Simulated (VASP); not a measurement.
# NaTmPd2 (R-3m) in VASP: single point with PBE

Aim: the single point of NaTmPd2 with PBE.

Program: VASP 6.6.1. These are calculated values, not measurements. Logs are shortened: lines on timing, memory, paths and dates and some standing lists are left out, and cuts for length are marked.

## (1) The cell of the first run

It takes space group R-3m (No. 166, trigonal). The conventional cell has a = 3.771 Å, b = 3.771 Å, c = 19.038 Å, α = 90.00°, β = 90.00°, γ = 120.00°. Within 3.4 Å of Tm (site symmetry -3m) lie 6 Pd at 2.61 Å. Within 3.4 Å of Pd (site symmetry 3m) lie 3 Tm at 2.61 Å and 3 Na at 2.78 Å. Within 3.9 Å of Na (site symmetry -3m) lie 6 Pd at 2.78 Å and 6 Na at 3.77 Å and 6 Tm at 3.85 Å.

## (2) Single point, PBE

Contents of INCAR:

```
SYSTEM = NaTmPd2
  PREC = Accurate
  ENCUT = 600
  EDIFF = 1E-6
  ISMEAR = -1
  SIGMA = 0.1
  LREAL = .False.
  LASPH = .True.
  NELM = 200
  ALGO = Normal
  ISIF = 2
  LWAVE = .False.
  LCHARG = .False.
  GGA = PE
  NBANDS = 33
  GGA_COMPAT = .False.
  LMAXMIX = 6
```

Contents of KPOINTS:

```
Automatic mesh
0
Gamma
  6 6 6
  0 0 0
```

Contents of POSCAR:

```
NaTmPd2
1.0
    3.7714055700      0.0000000000      0.0000000000
   -1.8857032900      3.2661337300      0.0000000000
   -1.8857032900      1.0887085400      6.3459949800
Tm Pd Na
1 2 1
Direct
    0.0000000000      0.0000000000      0.0000000000
    0.2573100000      0.7426900000      0.7719300000
    0.7426900000      0.2573100000      0.2280700000
    0.5000000000      0.5000000000      0.5000000000
```

Potentials or basis: VASP PAW PBE potentials, release 64 (Tm, Pd, Na_pv).

On the command line:

```bash
$ cat potpaw_PBE.64/Tm/POTCAR potpaw_PBE.64/Pd/POTCAR potpaw_PBE.64/Na_pv/POTCAR > POTCAR
$ mpirun -np 1 vasp_std > vasp.out
```

OUTCAR:

```text
SYSTEM = NaTmPd2
   PREC = Accurate
   ENCUT = 600
   EDIFF = 1E-6
   ISMEAR = -1
   LREAL = .False.
   LASPH = .True.
   NELM = 200
   ISIF = 2
   GGA = PE

 ion  position               nearest neighbor table
   1  0.000  0.000  0.000-   3 2.61   2 2.61   3 2.61   2 2.61   3 2.61   2 2.61
   2  0.257  0.743  0.772-   1 2.61   1 2.61   1 2.61   4 2.78   4 2.78   4 2.78
   3  0.743  0.257  0.228-   1 2.61   1 2.61   1 2.61   4 2.78   4 2.78   4 2.78
   4  0.500  0.500  0.500-   2 2.78   3 2.78   3 2.78   2 2.78   2 2.78   3 2.78

  LATTYP: Found a trigonal (rhomboedric) cell.
 ALAT       =     6.7091590732
 COS(alpha) =     0.8420060647

  Lattice vectors:

 A1 = (  -1.8857032900,   1.0887085400,   6.3459949800)
 A2 = (  -0.0000000000,  -2.1774251900,   6.3459949800)
 A3 = (   1.8857022800,   1.0887085400,   6.3459949800)

Analysis of symmetry for initial positions (statically):
=====================================================================
 Subroutine PRICEL returns:
 Original cell was already a primitive cell.

 Routine SETGRP: Setting up the symmetry group for a
 trigonal (rhombohedral) supercell.

 Subroutine GETGRP returns: Found 12 space group operations
 (whereof 12 operations were pure point group operations)
 out of a pool of 12 trial point group operations.

The static configuration has the point symmetry D_3d.

Analysis of symmetry for dynamics (positions and initial velocities):
=====================================================================
 Subroutine PRICEL returns:
 Original cell was already a primitive cell.

 Routine SETGRP: Setting up the symmetry group for a
 trigonal (rhombohedral) supercell.

 Subroutine GETGRP returns: Found 12 space group operations
 (whereof 12 operations were pure point group operations)
 out of a pool of 12 trial point group operations.

The dynamic configuration has the point symmetry D_3d.

 Subroutine INISYM returns: Found 12 space group operations
 (whereof 12 operations are pure point group operations),
 and found     1 'primitive' translations

----------------------------------------------------------------------------------------

                                     Primitive cell

  volume of cell :      78.1694

  direct lattice vectors                    reciprocal lattice vectors
     3.771405570  0.000000000  0.000000000     0.265153132  0.153086241  0.052526647
    -1.885703290  3.266133730  0.000000000     0.000000000  0.306172399 -0.052526437
    -1.885703290  1.088708540  6.345994980     0.000000000  0.000000000  0.157579702

  length of vectors
     3.771405570  3.771406427  6.709159073     0.310645504  0.310645400  0.157579702

  position of ions in fractional coordinates (direct lattice)
     0.000000000  0.000000000  0.000000000
     0.257310000  0.742690000  0.771930000
     0.742690000  0.257310000  0.228070000
     0.500000000  0.500000000  0.500000000

  ion indices of the primitive-cell ions
   primitive index   ion index
                 1           1
                 2           2
                 3           3
                 4           4

----------------------------------------------------------------------------------------

 KPOINTS: Automatic mesh

Automatic generation of k-mesh.
 Grid dimensions read from file:
 generate k-points for:    6    6    6

 Generating k-lattice:

  Cartesian coordinates                     Fractional coordinates (reciprocal lattice)
     0.044192189  0.025514373  0.008754441     0.166666667 -0.000000000 -0.000000000
     0.000000000  0.051028733 -0.008754406     0.000000000  0.166666667  0.000000000
     0.000000000  0.000000000  0.026263284     0.000000000  0.000000000  0.166666667

  Length of vectors
     0.051774251  0.051774233  0.026263284

  Shift w.r.t. Gamma in fractional coordinates (k-lattice)
     0.000000000  0.000000000  0.000000000

 Subroutine IBZKPT returns following result:
 ===========================================

 Found     32 irreducible k-points:

 Following reciprocal coordinates:
            Coordinates               Weight
  0.000000  0.000000  0.000000      1.000000
  0.166667  0.000000  0.000000      6.000000
  0.333333  0.000000  0.000000      6.000000
  0.500000 -0.000000 -0.000000      3.000000
  0.166667  0.166667  0.000000      6.000000
  0.333333  0.166667  0.000000     12.000000
[... 16 lines left out ...]
  0.500000  0.500000  0.166667      6.000000
  0.166667 -0.333333  0.166667     12.000000
 [... further k-points ...]
   k-points           NKPTS =     32   k-points in BZ     NKDIM =     32   number of bands    NBANDS=     33
   number of dos      NEDOS =    301   number of ions     NIONS =      4
   total plane-waves  NPLWV =  48600
   dimension x,y,z NGX =    30 NGY =   30 NGZ =   54
   dimension x,y,z NGXF=    60 NGYF=   60 NGZF=  108
   ions per type =               1   2   1
   NGX,Y,Z   is equivalent  to a cutoff of  13.22, 13.22, 13.38 a.u.
   NGXF,Y,Z  is equivalent  to a cutoff of  26.45, 26.45, 26.76 a.u.
 SYSTEM =  NaTmPd2
   PREC   = accura    normal or accurate (medium, high low for compatibility)
   ISTART =      0    job   : 0-new  1-cont  2-samecut
   ICHARG =      2    charge: 1-file 2-atom 10-const
   ISPIN  =      1    spin polarized calculation?
   LNONCOLLINEAR =      F non collinear calculations
   LSORBIT =      F    spin-orbit coupling
   LASPH  =      T    aspherical Exc in radial PAW
   ENCUT  =  600.0 eV  44.10 Ry    6.64 a.u.   7.53  7.53 13.40*2*pi/ulx,y,z
   NELM   =    200;   NELMIN=  2; NELMDL= -5     # of ELM steps
   EDIFF  = 0.1E-05   stopping-criterion for ELM
   LREAL  =      F    real-space projection
   EDIFFG = 0.1E-04   stopping-criterion for IOM
   NSW    =      0    number of steps for IOM
   IBRION =     -1    ionic relax: 0-MD 1-quasi-New 2-CG
   NFREE  =      0    steps in history (QN), initial steepest desc. (CG)
   ISIF   =      2    stress and relaxation
   ISYM   =      2    0-nonsym 1-usesym 2-fastsym
   POTIM  = 0.5000    time-step for ionic-motion
   TEBEG  =    0.0;   TEEND  =   0.0 temperature during run
   PSTRESS=    0.0 pullay stress
   NELECT =      50.0000    total number of electrons
   NUPDOWN=      -1.0000    fix difference up-down
   EMIN   =  10.00;   EMAX   =-10.00  energy-range for DOS
   EFERMI =   0.00;   METHOD = LEGACY
   ISMEAR =    -1;   SIGMA  =   0.10  broadening in eV -4-tet -1-fermi 0-gaus
   EFERMI_NEDOS =   21; number of points for ismear=-14 and -15
   IALGO  =     38    algorithm
   IMIX   =      4    mixing-type and parameters
     AMIX     =   0.40;   BMIX     =  1.00
     AMIX_MAG =   1.60;   BMIX_MAG =  1.00
  volume/ion in A,a.u.               =      19.54       131.88
  Fermi-wavevector in a.u.,A,eV,Ry     =   1.410541  2.665537 27.070522  1.989627
  Thomas-Fermi vector in A             =   2.532485
   LORBIT       =      0    0 simple, 1 ext, 2 COOP (PROOUT), +10 PAW based schemes
   GGA     = PE    functional components
   LHFCALC =     F    Hartree Fock is set to
   AEXX    =    0.0000 exact exchange contribution
   IVDW    =     0    specifies the selected vdW correction
   LEPSILON=     F    determine dielectric tensor
   LRPA    =     F    only Hartree local field effects (RPA)
 non-spin polarized calculation
  energy-cutoff  :      600.00
  volume of cell :       78.17
 maximum number of plane-waves:      2630
   NGX = 15   NGY = 15   NGZ = 27

 number of electron      50.0000007 magnetization

 Free energy of the ion-electron system (eV)
  ---------------------------------------------------
  ext. energy  EPLUGINS =         0.00000000
  ---------------------------------------------------
  free energy    TOTEN  =       -15.48638461 eV

  energy without entropy =      -15.05511280  energy(sigma->0) =      -15.27074870

 E-fermi :   4.7200     XC(G=0): -10.8609

 val. band max:        4.6995665574   @ k =   0.3333   0.0000   0.1667
 cond. band min:       4.7344063030   @ k =   0.5000  -0.0000   0.1667
 fundamental gap:      0.0348397456
 Fermi energy:         4.7200033218

 k-point     1 :       0.0000    0.0000    0.0000
  band No.  band energies     occupation
      1     -44.6866      2.00000
      2     -18.6459      2.00000
      3     -18.6226      2.00000
      4     -18.6226      2.00000
      5     -18.0972      2.00000
      6     -17.9902      2.00000
[... 25 lines left out ...]
     32      11.3485      0.00000
     33      14.3339      0.00000

 k-point     2 :       0.1667    0.0000    0.0000
  band No.  band energies     occupation
      1     -44.6841      2.00000
      2     -18.6430      2.00000
      3     -18.6300      2.00000
      4     -18.6243      2.00000
      5     -18.0898      2.00000
      6     -18.0532      2.00000
[... 25 lines left out ...]
     32      10.9537      0.00000
     33      13.3961      0.00000

 k-point     3 :       0.3333    0.0000    0.0000
  band No.  band energies     occupation
      1     -44.6789      2.00000
      2     -18.6450      2.00000
      3     -18.6382      2.00000
      4     -18.6278      2.00000
      5     -18.1753      2.00000
      6     -18.0739      2.00000
[... 25 lines left out ...]
     32      10.2606      0.00000
     33      11.1123      0.00000

 k-point     4 :       0.5000   -0.0000   -0.0000
  band No.  band energies     occupation
      1     -44.6763      2.00000
      2     -18.6525      2.00000
      3     -18.6362      2.00000
      4     -18.6296      2.00000
      5     -18.2348      2.00000
      6     -18.0657      2.00000
[... 673 lines left out ...]
     32      10.6965      0.00000
     33      11.4327      0.00000

 k-point    23 :       0.5000    0.5000    0.1667
  band No.  band energies     occupation
      1     -44.6764      2.00000
      2     -18.6536      2.00000
      3     -18.6373      2.00000
      4     -18.6296      2.00000
      5     -18.2332      2.00000
      6     -18.0648      2.00000
[... 25 lines left out ...]
     32      11.1401      0.00000
     33      11.1584      0.00000

 k-point    24 :       0.1667   -0.3333    0.1667
  band No.  band energies     occupation
      1     -44.6802      2.00000
      2     -18.6407      2.00000
      3     -18.6389      2.00000
      4     -18.6283      2.00000
      5     -18.1325      2.00000
      6     -18.0786      2.00000
[... 25 lines left out ...]
     32      11.2948      0.00000
     33      11.4890      0.00000

 [... further k-points ...]

------------------------ aborting loop because EDIFF is reached ----------------------------------------

  FORCE on cell =-STRESS in cart. coord.  units (eV):
  Direction    XX          YY          ZZ          XY          YZ          ZX
  --------------------------------------------------------------------------------------
  -------------------------------------------------------------------------------------
  Total        6.7724474      6.7724503      7.0313476     -0.0000010     -0.0000030     -0.0000004
  in kB      138.8095344    138.8095938    144.1160085     -0.0000215     -0.0000614     -0.0000076
  external PRESSURE =     140.5783789 kB  Pullay stress =       0.0000000 kB

 VOLUME and BASIS-vectors are now :
 -----------------------------------------------------------------------------
  energy-cutoff  :      600.00
  volume of cell :       78.17
      direct lattice vectors                 reciprocal lattice vectors
     3.771405570  0.000000000  0.000000000     0.265153132  0.153086241  0.052526647
    -1.885703290  3.266133730  0.000000000     0.000000000  0.306172399 -0.052526437
    -1.885703290  1.088708540  6.345994980     0.000000000  0.000000000  0.157579702

 POSITION                                       TOTAL-FORCE (eV/Angst)
 -----------------------------------------------------------------------------------
      0.00000      0.00000      0.00000        -0.000000     -0.000000      0.000000
     -1.88570      3.26613      4.89866         0.000000      0.000001     -1.237681
      1.88570      1.08871      1.44733        -0.000000     -0.000001      1.237681
     -0.00000      2.17742      3.17300         0.000000      0.000000      0.000000
 -----------------------------------------------------------------------------------
    total drift:                               -0.000000     -0.000000     -0.000000

  FREE ENERGIE OF THE ION-ELECTRON SYSTEM (eV)
  ---------------------------------------------------
  free  energy   TOTEN  =       -15.4863846059 eV

  energy  without entropy=      -15.0551128007  energy(sigma->0) =      -15.27074870
```

It took 5.1 min on 1 thread of Intel Xeon (Emerald Rapids), shared host; peak memory 0.29 GiB.

Results:

* Free energy: -15.4864 eV
* Pressure: 14.1 GPa
* Largest force: 1.238 eV/Å
* Band gap on the k mesh: zero (bands 25 and 26 overlap by 0.47 eV)

Forces on the atoms (eV/Å):
```
Tm   0.000  0.000  0.000
Pd   0.000  0.000 -1.238
Pd   0.000  0.000  1.238
Na   0.000  0.000  0.000
```

Stress tensor (GPa, compression positive):
```
13.88  0.00  0.00
 0.00 13.88  0.00
 0.00  0.00 14.41
```

Levels at points of the mesh, in eV from the Fermi level:
```
           k point  band 22  band 23  band 24  band 25  band 26  band 27  band 28  band 29  band 30  band 31
(0.00, 0.00, 0.00)    -0.26    -0.24    -0.24    -0.17    -0.17     0.35     4.09     4.09     6.35     6.63
(0.50, 0.00, 0.00)    -0.23    -0.23    -0.20    -0.16     0.28     0.46     2.59     2.90     3.67     4.94
(0.50, 0.50, 0.00)    -0.24    -0.24    -0.23    -0.18    -0.16     0.68     1.04     3.99     4.15     5.92
(0.00, 0.00, 0.50)    -0.26    -0.25    -0.25    -0.18    -0.18     2.60     4.33     4.33     5.86     6.69
```

Caveat: the cell stands under pressure; spin-orbit coupling is left out, which moves the levels of the heavy elements; semilocal functionals describe open f shells poorly, which spoils levels, moments and volumes; forces of over 1 eV/Å act on the atoms, so gaps and moduli don't describe the material at rest. Spin polarisation is off, so any magnetic state and its effect on volume and gap are missing.

The gap in the log of VASP goes by the Fermi energy; the results here count the filled bands.